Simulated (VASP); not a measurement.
CeO2, 3 atoms in the cell. It takes space group Fm-3m (No. 225, cubic). The conventional cell has a = 5.410 Å, b = 5.410 Å, c = 5.410 Å, α = 90.00°, β = 90.00°, γ = 90.00°. Within 3.1 Å of Ce (site symmetry m-3m) lie 8 O at 2.34 Å. O (site symmetry -43m) has 4 Ce at 2.34 Å and 6 O at 2.70 Å within 3.1 Å. 

* Program: VASP 6.6.1
* Task: single point
* Functional: PBE
* Potentials or basis: VASP PAW PBE potentials, release 64 (Ce, O)
* Cutoff: 600 eV
* k mesh: 12 × 12 × 12
* Occupations: gaussian, width 0.05 eV
* Spin: no spin polarisation
* Dipole correction: no
* Further INCAR settings: ALGO = Normal; EDIFF = 1e-06; NBANDS = 19

Potentials or basis: VASP PAW PBE potentials, release 64 (Ce, O).

Launch:

```bash
$ cat potpaw_PBE.64/Ce/POTCAR potpaw_PBE.64/O/POTCAR > POTCAR
$ mpirun -np 1 vasp_std > vasp.out
```

Hardware: 1 thread of Intel Xeon 8481C (shared host).

Q: How long does it take, and how much memory?

A: Run time: 100 s on 1 thread of Intel Xeon 8481C, with other jobs on the host, peak memory 0.23 GiB. Counts: scf iterations 19, k points 72.
